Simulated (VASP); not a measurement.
# SiO2 (P3_121) in VASP: single point with PBE

Aim: the single point of SiO2 with PBE.

All numbers are computed with VASP 6.6.1; they aren't measurements. Logs are shortened: lines on timing, memory, paths and dates and some standing lists are left out, and cuts for length are marked.

## (1) The cell of the first run

It takes space group P3_121 (No. 152, trigonal). Conventional cell: a = 5.127 Å, b = 5.127 Å, c = 5.603 Å, α = 90.00°, β = 90.00°, γ = 120.00°. Si (site symmetry 2) has 4 O at 1.63 Å within 2.2 Å. Within 2.2 Å of O (site symmetry 1) lie 2 Si at 1.63 Å.

## (2) Single point, PBE (14.18 Å³/atom)

The input, INCAR:

```
PREC     = Accurate       # precision mode
ENCUT    = 600            # plane-wave cutoff, eV
EDIFF    = 1E-6           # SCF threshold, eV
ISMEAR   = 0              # smearing method
SIGMA    = 0.02           # smearing width, eV
LREAL    = False          # projectors in reciprocal space
LASPH    = True           # aspherical terms in the spheres
NELM     = 120            # most SCF steps
ALGO     = Normal         # electronic algorithm
ISIF     = 2              # what is computed and relaxed
LWAVE    = False          # write WAVECAR
LCHARG   = False          # write CHGCAR
GGA      = PE             # functional
NBANDS   = 34             # bands
GGA_COMPAT= False
```

The input, KPOINTS:

```
Automatic mesh
0
Gamma
  9 9 6
```

The input, POSCAR:

```
SiO2
1.0
    5.1274254526      0.0000000000      0.0000000000
   -2.5637127263      4.4404806980      0.0000000000
    0.0000000000      0.0000000000      5.6034490240
Si O
3 6
Direct
    0.5025609012      0.0000000000      0.3333333333
    0.0000000000      0.5025609012      0.6666666667
    0.4974390988      0.4974390988      0.0000000000
    0.2034202509      0.4180391324      0.8379630009
    0.5819608676      0.7853811185      0.1712963343
    0.2146188815      0.7965797491      0.5046296676
    0.4180391324      0.2034202509      0.1620369991
    0.7853811185      0.5819608676      0.8287036657
    0.7965797491      0.2146188815      0.4953703324
```

Potentials or basis: VASP PAW PBE potentials, release 64 (Si, O).

Launch:

```sh
cat potpaw_PBE.64/Si/POTCAR potpaw_PBE.64/O/POTCAR > POTCAR
mpirun -np 1 vasp_std > vasp.out
```

OUTCAR:

```text
PREC = Accurate
   ENCUT = 600
   EDIFF = 1E-6
   ISMEAR = 0
   LREAL = False
   LASPH = True
   NELM = 120
   ISIF = 2
   GGA = PE

 ion  position               nearest neighbor table
   1  0.503  0.000  0.333-   7 1.63   6 1.63   5 1.63   9 1.63
   2  0.000  0.503  0.667-   4 1.63   9 1.63   8 1.63   6 1.63
   3  0.497  0.497  0.000-   8 1.63   5 1.63   4 1.63   7 1.63
   4  0.203  0.418  0.838-   2 1.63   3 1.63
   5  0.582  0.785  0.171-   3 1.63   1 1.63
   6  0.215  0.797  0.505-   1 1.63   2 1.63
   7  0.418  0.203  0.162-   1 1.63   3 1.63
   8  0.785  0.582  0.829-   3 1.63   2 1.63
   9  0.797  0.215  0.495-   2 1.63   1 1.63

  LATTYP: Found a hexagonal cell.
 ALAT       =     5.1274254526
 C/A-ratio  =     1.0928387113

  Lattice vectors:

 A1 = (   5.1274254526,   0.0000000000,   0.0000000000)
 A2 = (  -2.5637127263,   4.4404806980,   0.0000000000)
 A3 = (   0.0000000000,   0.0000000000,   5.6034490240)

Analysis of symmetry for initial positions (statically):
=====================================================================
 Subroutine PRICEL returns:
 Original cell was already a primitive cell.

 Routine SETGRP: Setting up the symmetry group for a
 hexagonal supercell.

 Subroutine GETGRP returns: Found  6 space group operations
 (whereof  2 operations were pure point group operations)
 out of a pool of 24 trial point group operations.

The static configuration has the point symmetry C_2 .
 The point group associated with its full space group is D_3 .

Analysis of symmetry for dynamics (positions and initial velocities):
=====================================================================
 Subroutine PRICEL returns:
 Original cell was already a primitive cell.

 Routine SETGRP: Setting up the symmetry group for a
 hexagonal supercell.

 Subroutine GETGRP returns: Found  6 space group operations
 (whereof  2 operations were pure point group operations)
 out of a pool of 24 trial point group operations.

The dynamic configuration has the point symmetry C_2 .
 The point group associated with its full space group is D_3 .

 Subroutine INISYM returns: Found  6 space group operations
 (whereof  2 operations are pure point group operations),
 and found     1 'primitive' translations

----------------------------------------------------------------------------------------

                                     Primitive cell

  volume of cell :     127.5806

  direct lattice vectors                    reciprocal lattice vectors
     5.127425453  0.000000000  0.000000000     0.195029652  0.112600422  0.000000000
    -2.563712726  4.440480698  0.000000000     0.000000000  0.225200844  0.000000000
     0.000000000  0.000000000  5.603449024     0.000000000  0.000000000  0.178461515

  length of vectors
     5.127425453  5.127425453  5.603449024     0.225200844  0.225200844  0.178461515

  position of ions in fractional coordinates (direct lattice)
     0.502560901  0.000000000  0.333333333
     0.000000000  0.502560901  0.666666667
     0.497439099  0.497439099  0.000000000
     0.203420251  0.418039132  0.837963001
     0.581960868  0.785381118  0.171296334
     0.214618882  0.796579749  0.504629668
     0.418039132  0.203420251  0.162036999
     0.785381118  0.581960868  0.828703666
     0.796579749  0.214618882  0.495370332

  ion indices of the primitive-cell ions
   primitive index   ion index
                 1           1
                 2           2
                 3           3
                 4           4
                 5           5
                 6           6
                 7           7
                 8           8
                 9           9

----------------------------------------------------------------------------------------

 KPOINTS: Automatic mesh

Automatic generation of k-mesh.
 Grid dimensions read from file:
 generate k-points for:    9    9    6

 Generating k-lattice:

  Cartesian coordinates                     Fractional coordinates (reciprocal lattice)
     0.021669961  0.012511158  0.000000000     0.111111111  0.000000000  0.000000000
     0.000000000  0.025022316  0.000000000     0.000000000  0.111111111  0.000000000
     0.000000000  0.000000000  0.029743586     0.000000000  0.000000000  0.166666667

  Length of vectors
     0.025022316  0.025022316  0.029743586

  Shift w.r.t. Gamma in fractional coordinates (k-lattice)
     0.000000000  0.000000000  0.000000000

 Subroutine IBZKPT returns following result:
 ===========================================

 Found     62 irreducible k-points:

 Following reciprocal coordinates:
            Coordinates               Weight
  0.000000  0.000000  0.000000      1.000000
  0.111111  0.000000  0.000000      6.000000
  0.222222  0.000000  0.000000      6.000000
  0.333333  0.000000  0.000000      6.000000
  0.444444  0.000000  0.000000      6.000000
  0.111111  0.111111  0.000000      6.000000
[... 16 lines left out ...]
  0.222222  0.111111  0.166667     12.000000
 -0.111111  0.333333  0.166667     12.000000
 [... further k-points ...]
   k-points           NKPTS =     62   k-points in BZ     NKDIM =     62   number of bands    NBANDS=     34
   number of dos      NEDOS =    301   number of ions     NIONS =      9
   total plane-waves  NPLWV =  84672
   dimension x,y,z NGX =    42 NGY =   42 NGZ =   48
   dimension x,y,z NGXF=    84 NGYF=   84 NGZF=   96
   ions per type =               3   6
   NGX,Y,Z   is equivalent  to a cutoff of  13.62, 13.62, 14.24 a.u.
   NGXF,Y,Z  is equivalent  to a cutoff of  27.24, 27.24, 28.48 a.u.
 SYSTEM =  unknown system
   PREC   = accura    normal or accurate (medium, high low for compatibility)
   ISTART =      0    job   : 0-new  1-cont  2-samecut
   ICHARG =      2    charge: 1-file 2-atom 10-const
   ISPIN  =      1    spin polarized calculation?
   LNONCOLLINEAR =      F non collinear calculations
   LSORBIT =      F    spin-orbit coupling
   LASPH  =      T    aspherical Exc in radial PAW
   ENCUT  =  600.0 eV  44.10 Ry    6.64 a.u.  10.24 10.24 11.19*2*pi/ulx,y,z
   NELM   =    120;   NELMIN=  2; NELMDL= -5     # of ELM steps
   EDIFF  = 0.1E-05   stopping-criterion for ELM
   LREAL  =      F    real-space projection
   EDIFFG = 0.1E-04   stopping-criterion for IOM
   NSW    =      0    number of steps for IOM
   IBRION =     -1    ionic relax: 0-MD 1-quasi-New 2-CG
   NFREE  =      0    steps in history (QN), initial steepest desc. (CG)
   ISIF   =      2    stress and relaxation
   ISYM   =      2    0-nonsym 1-usesym 2-fastsym
   POTIM  = 0.5000    time-step for ionic-motion
   TEBEG  =    0.0;   TEEND  =   0.0 temperature during run
   PSTRESS=    0.0 pullay stress
   NELECT =      48.0000    total number of electrons
   NUPDOWN=      -1.0000    fix difference up-down
   EMIN   =  10.00;   EMAX   =-10.00  energy-range for DOS
   EFERMI =   0.00;   METHOD = LEGACY
   ISMEAR =     0;   SIGMA  =   0.02  broadening in eV -4-tet -1-fermi 0-gaus
   EFERMI_NEDOS =   21; number of points for ismear=-14 and -15
   IALGO  =     38    algorithm
   IMIX   =      4    mixing-type and parameters
     AMIX     =   0.40;   BMIX     =  1.00
     AMIX_MAG =   1.60;   BMIX_MAG =  1.00
  volume/ion in A,a.u.               =      14.18        95.66
  Fermi-wavevector in a.u.,A,eV,Ry     =   1.181844  2.233362 19.004023  1.396756
  Thomas-Fermi vector in A             =   2.318110
   LORBIT       =      0    0 simple, 1 ext, 2 COOP (PROOUT), +10 PAW based schemes
   GGA     = PE    functional components
   LHFCALC =     F    Hartree Fock is set to
   AEXX    =    0.0000 exact exchange contribution
   IVDW    =     0    specifies the selected vdW correction
   LEPSILON=     F    determine dielectric tensor
   LRPA    =     F    only Hartree local field effects (RPA)
 non-spin polarized calculation
 Gauss-broadening in eV      SIGMA  =   0.02
  energy-cutoff  :      600.00
  volume of cell :      127.58
 maximum number of plane-waves:      4282
 NGX is ok and might be reduce to    42
   NGX = 21   NGY = 21   NGZ = 23

 number of electron      47.9999975 magnetization

 Free energy of the ion-electron system (eV)
  ---------------------------------------------------
  ext. energy  EPLUGINS =         0.00000000
  ---------------------------------------------------
  free energy    TOTEN  =       -71.14477326 eV

  energy without entropy =      -71.14477326  energy(sigma->0) =      -71.14477326

 E-fermi :   0.3957     XC(G=0):  -8.5612

 val. band max:        0.2548538276   @ k =   0.0000   0.0000   0.5000
 cond. band min:       5.7460711861   @ k =   0.0000   0.0000   0.0000
 fundamental gap:      5.4912173585
 Fermi energy:         0.3956900530

 k-point     1 :       0.0000    0.0000    0.0000
  band No.  band energies     occupation
      1     -18.9788      2.00000
      2     -17.5846      2.00000
      3     -17.5846      2.00000
      4     -17.0258      2.00000
      5     -16.9695      2.00000
      6     -16.9695      2.00000
[... 26 lines left out ...]
     33      12.9191      0.00000
     34      12.9192      0.00000

 k-point     2 :       0.1111    0.0000    0.0000
  band No.  band energies     occupation
      1     -18.9470      2.00000
      2     -17.6293      2.00000
      3     -17.5821      2.00000
      4     -17.0241      2.00000
      5     -16.9742      2.00000
      6     -16.9725      2.00000
[... 26 lines left out ...]
     33      12.8589      0.00000
     34      13.0882      0.00000
[... 775 lines left out ...]
     33      12.0050      0.00000
     34      12.5517      0.00000

 k-point    24 :      -0.1111    0.3333    0.1667
  band No.  band energies     occupation
      1     -18.7331      2.00000
      2     -17.9915      2.00000
      3     -17.4852      2.00000
      4     -17.0099      2.00000
      5     -16.9946      2.00000
      6     -16.9837      2.00000
[... 26 lines left out ...]
     33      12.0543      0.00000
     34      12.7688      0.00000

 [... further k-points ...]

------------------------ aborting loop because EDIFF is reached ----------------------------------------

  FORCE on cell =-STRESS in cart. coord.  units (eV):
  Direction    XX          YY          ZZ          XY          YZ          ZX
  --------------------------------------------------------------------------------------
  -------------------------------------------------------------------------------------
  Total       -1.4537804     -1.4537804     -1.4395883     -0.0000000      0.0000000      0.0000000
  in kB      -18.2567992    -18.2567992    -18.0785715     -0.0000000      0.0000000      0.0000000
  external PRESSURE =     -18.1973900 kB  Pullay stress =       0.0000000 kB

 VOLUME and BASIS-vectors are now :
 -----------------------------------------------------------------------------
  energy-cutoff  :      600.00
  volume of cell :      127.58
      direct lattice vectors                 reciprocal lattice vectors
     5.127425453  0.000000000  0.000000000     0.195029652  0.112600422  0.000000000
    -2.563712726  4.440480698  0.000000000     0.000000000  0.225200844  0.000000000
     0.000000000  0.000000000  5.603449024     0.000000000  0.000000000  0.178461515

 POSITION                                       TOTAL-FORCE (eV/Angst)
 -----------------------------------------------------------------------------------
      2.57684      0.00000      1.86782         0.011259      0.000000      0.000000
     -1.28842      2.23161      3.73563        -0.005630      0.009751      0.000000
      1.27529      2.20887      0.00000        -0.005630     -0.009751      0.000000
     -0.02871      1.85629      4.69548         0.003200      0.014886     -0.000521
      0.97047      3.48747      0.95985        -0.014492     -0.004672     -0.000521
     -0.94176      3.53720      2.82767         0.011292     -0.010214     -0.000521
      1.62195      0.90328      0.90797         0.011292      0.010214      0.000521
      2.53500      2.58419      4.64360         0.003200     -0.014886      0.000521
      3.53418      0.95301      2.77578        -0.014492      0.004672      0.000521
 -----------------------------------------------------------------------------------
    total drift:                                0.000001      0.000001     -0.000000

  FREE ENERGIE OF THE ION-ELECTRON SYSTEM (eV)
  ---------------------------------------------------
  free  energy   TOTEN  =       -71.1447732580 eV

  energy  without entropy=      -71.1447732580  energy(sigma->0) =      -71.14477326
```

Run time: 11 min. Hardware: 1 thread of Oxide Virtual Turin-like, shared host; peak memory 0.39 GiB.

What came out:

```
Free energy            : -71.1448 eV
Pressure               : -1.8 GPa
Largest force          : 0.015 eV/Å
Band gap on the k mesh : 5.49 eV (least direct gap 5.68 eV)
```

Forces in eV/Å, atoms in the order of the input:
```
Si   0.011  0.000  0.000
Si  -0.006  0.010  0.000
Si  -0.006 -0.010  0.000
O    0.003  0.015 -0.001
O   -0.014 -0.005 -0.001
O    0.011 -0.010 -0.001
O    0.011  0.010  0.001
O    0.003 -0.015  0.001
O   -0.014  0.005  0.001
```

Levels at points of the mesh, in eV from the valence-band top:
```
           k point  band 21  band 22  band 23  band 24  band 25  band 26  band 27  band 28
(0.00, 0.00, 0.00)    -0.93    -0.42    -0.42    -0.19     5.49     8.80     8.80     9.01
(0.00, 0.00, 0.50)    -1.08    -0.27     0.00     0.00     7.31     7.31     8.39     9.55
```
